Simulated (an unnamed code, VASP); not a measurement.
**Two plane-wave programs on W**

```
W
1.0
    -1.64648    1.53672    1.53672
     1.53672   -1.64648    1.53672
     1.53672    1.53672   -1.64648
W
1
Direct
  0.00000 0.00000 0.00000
```

Change from the starting cell: equal engineering shear yz, xz and xy -0.0700, equal normal strain along x, y and z -0.0200.

Alike in both runs: task single point; functional LDA; k mesh 20 × 20 × 20; occupations gaussian, width 0.15 eV; no spin polarisation.

|  | VASP | unnamed code |
| --- | --- | --- |
| version | VASP 6.6.1 | unnamed code |
| potentials or method | VASP PAW LDA potentials, release 64 (W_sv) | scalar-relativistic, plane waves, PAW |
| plane-wave cutoff (eV) | 520 | 420 |
| valence electrons in the cell | 14 | 14 |

|  | VASP | unnamed code | unnamed code less VASP |
| --- | --- | --- | --- |
| gap on the k mesh at the Fermi level (eV) | none | none | - |
| pressure (GPa) | 31.0 | 28.3 | -2.68 |
| traceless stress, the component that is largest in VASP (GPa) | 18.50 | 17.95 | -0.543 |

The unnamed code warns that its potentials were made for another functional, while VASP's fit it. LDA's correlation is that of Perdew and Zunger in VASP and of Perdew and Wang (1992) in the unnamed code. A gap of «none» marks a metal or a gap that the smearing closes. Both programs put the cell under a high pressure, so it lies far from rest at this level.

Spin-orbit coupling is off throughout.

Cost of the runs:

|  | VASP | unnamed code |
| --- | --- | --- |
| wall time | not given | 9.2 s |
| run on | 1 core | 1 thread |
| processor | Intel Xeon Platinum 8559C (Emerald Rapids) | Arm Neoverse V1 |
| launch command | `mpirun -np 1 vasp_std > vasp.out` | `dft run input.yaml --threads 1 --pin off --max-ram 2048MiB --backend cpu --events-out ev --progress --plain --runs-dir out` |

Each run was timed once on a shared host, so it is rough. A run may also have computed things that aren't shown. The unnamed code was a development build. These times show the scale of the cost.
